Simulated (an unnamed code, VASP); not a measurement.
## PtS2: VASP beside the unnamed code

Contents of INCAR:

```
SYSTEM = PtS2
PREC = Accurate
ENCUT = 400
EDIFF = 1E-6
ISMEAR = 0
SIGMA = 0.1
LREAL = .FALSE.
LASPH = .TRUE.
NELM = 120
ALGO = Normal
ISIF = 2
LWAVE = .FALSE.
LCHARG = .FALSE.
LDIPOL = .TRUE.
IDIPOL = 3
DIPOL = 0.5 0.5 0.500
GGA = RP
IVDW = 12
NBANDS = 18
GGA_COMPAT = .FALSE.
NELMDL = -8
```

File KPOINTS:

```
Automatic mesh
0
G
  15 15 1
  0 0 0
```

POSCAR

```
PtS2
1.0
    3.4282862477      0.0000000000      0.0000000000
   -1.7141431238      2.9689829819      0.0000000000
    0.0000000000      0.0000000000     32.0000000000
Pt S
1 2
Direct
    0.0000000000      0.0000000000      0.5000000000
    0.3333333333      0.6666666667      0.5442970948
    0.3333333333      0.6666666667      0.4557029052
```

Input for the unnamed code:

```yaml
crystal:
  lattice:
    - [3.4282862477, 0.0, 0.0]
    - [-1.7141431238, 2.9689829819, 0.0]
    - [0.0, 0.0, 32.0]
  atoms:
    - { symbol: Pt, position: [0.0, 0.0, 0.5] }
    - { symbol: S, position: [0.3333333333, 0.6666666667, 0.5442970948] }
    - { symbol: S, position: [0.3333333333, 0.6666666667, 0.4557029052] }
  periodic: [true, true, false]
kpoints:
  mp_grid: { grid: [15, 15, 1] }
hamiltonian:
  xc: rpbe
  dispersion: d3bj
scf:
  occupations: { method: gaussian, width: 0.1 }
  initial_density: { chi_scale: 0.3 }
  algorithm: direct_min
output:
  forces: true
  eigenvalues: true
  stress: true
```

Alike in both runs: task single point; functional RPBE; dispersion D3(BJ); k mesh 15 × 15 × 1; occupations gaussian, width 0.1 eV; no spin polarisation.

|  | VASP | unnamed code |
| --- | --- | --- |
| version | VASP 6.6.1 | unnamed code |
| potentials or method | VASP PAW PBE potentials, release 64 (Pt, S) | scalar-relativistic, plane waves, PAW |
| plane-wave cutoff (eV) | 400 | 420 |
| valence electrons in the cell | 22 | 30 |

```csv
,VASP,unnamed code,unnamed code less VASP
gap on the k mesh at the Fermi level (eV),none,none,-
rms of the force components (eV/Å),0.312,0.286,-0.0259
```

VASP's potentials were made for PBE, not for RPBE. Atom by atom the forces differ by 0.026 eV/Å (rms over components). A gap of «none» marks a metal or a gap that the smearing closes. VASP's potentials hold 22 valence electrons a cell and the unnamed code's 30, so a difference there can come from the potentials and not from the codes.

Neither program's run includes spin-orbit coupling.

Run times:

- unnamed code: 50 s of wall time on 1 thread of an Arm Neoverse V2, started by `dft run input.yaml --threads 1 --pin off --max-ram 3072MiB --backend cpu --events-out ev --progress --plain --runs-dir out`.

Each time is that of a single run on a host shared with other jobs, which can slow it. A run may also have computed things that aren't shown. The unnamed code was a development build.
